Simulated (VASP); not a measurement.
Write the native input for VASP 6.6.1 that does the following.

```
Task                   : single point
Functional             : LDA
Potentials or basis    : VASP PAW LDA potentials, release 64 (Sn_d)
Cutoff                 : 520 eV
k mesh                 : 11 × 6 × 12
Occupations            : gaussian, width 0.1 eV
Spin                   : no spin polarisation
Dipole correction      : no
Further INCAR settings : ALGO = Fast; EDIFF = 1e-06; NBANDS = 21; ISYM = 0
```

The structure of Sn lies in POSCAR:

```
Sn
1.0
    3.1228666274      0.0000000000      0.0000000000
    0.0000000000      5.7886545787      0.0000000000
    1.5614333137     -2.8943272893      2.8943272893
Sn
2
Direct
    0.0000000000      0.0000000000      0.0000000000
    0.7500000000      0.5000000000      0.0000000000
```

These files were run (other wordings do the same):

INCAR

```
SYSTEM = Sn
  ALGO = Fast
  EDIFF = 1E-6
  ENCUT = 520
  GGA = CA
  ISIF = 2
  ISMEAR = 0
  ISYM = 0
  LASPH = .TRUE.
  LCHARG = .FALSE.
  LREAL = .FALSE.
  LWAVE = .FALSE.
  NBANDS = 21
  NELM = 60
  PREC = Accurate
  SIGMA = 0.1
```

KPOINTS

```
k-points
0
G
  11 6 12
  0 0 0
```

Potentials or basis: VASP PAW LDA potentials, release 64 (Sn_d).

Run with:

```bash
$ cat potpaw_LDA.64/Sn_d/POTCAR > POTCAR
$ mpirun -np 1 vasp_std > vasp.out
```

Results of the run:

| Property | Result |
| --- | --- |
| Pressure | 0.1 GPa |
| Largest force | 0.008 eV/Å |
| Band gap on the k mesh | zero (bands 14 and 15 overlap by 4.22 eV) |

Caveat: spin-orbit coupling is left out, which moves the levels of the heavy elements.

It took 4.4 min on 1 thread of AMD EPYC 9R45 96-Core Processor (Zen 5), with other jobs on the host, peak memory 0.4 GiB.
